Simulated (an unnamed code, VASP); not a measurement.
# One calculation of Ga3AsP2, two programs

```
CELL_PARAMETERS angstrom
3.94835 0.00000 0.00000
-1.97418 3.41937 0.00000
0.00000 0.00000 9.67704
ATOMIC_POSITIONS crystal
Ga 0.00000 0.00000 0.99297
Ga 0.33333 0.66667 0.66669
Ga 0.66667 0.33333 0.34004
P 0.00000 0.00000 0.74677
P 0.33333 0.66667 0.41981
As 0.66667 0.33333 0.08373
```

Alike in both runs: task single point; functional r2SCAN; k mesh 12 × 12 × 4; occupations gaussian, width 0.02 eV; no spin polarisation.

|  | VASP | unnamed code |
| --- | --- | --- |
| version | VASP 6.6.1 | unnamed code |
| potentials or method | VASP PAW PBE potentials, release 64 (Ga_d, P, As) | scalar-relativistic, plane waves, PAW |
| plane-wave cutoff (eV) | 550 | 500 |
| valence electrons in the cell | 54 | 64 |

The unnamed code gave:

```
gap on the k mesh at the Fermi level (eV) : 1.44
least direct gap on the mesh (eV)         : 1.44
```

Q: Which values does VASP return?

A: gap on the k mesh at the Fermi level (eV): 1.42; least direct gap on the mesh (eV): 1.42.

VASP's potentials were made for PBE, not for r2SCAN. VASP's potentials hold 54 valence electrons a cell and the unnamed code's 64, so a difference there can come from the potentials and not from the codes.

How long it took:

|  | VASP | unnamed code |
| --- | --- | --- |
| wall time | not given | 54 s |
| run on | 1 core | 1 thread |
| processor | virtual AMD Turin | Intel Xeon 6975P-C (Granite Rapids) |
| launch command | `mpirun -np 1 vasp_std > vasp.out` | `dft run input.yaml --threads 1 --pin off --max-ram 2560MiB --backend cpu --events-out ev --progress --plain --runs-dir out` |

Each time is that of a single run on a host shared with other jobs, which can slow it. A time includes anything else that the run computed. The unnamed code was a development build.
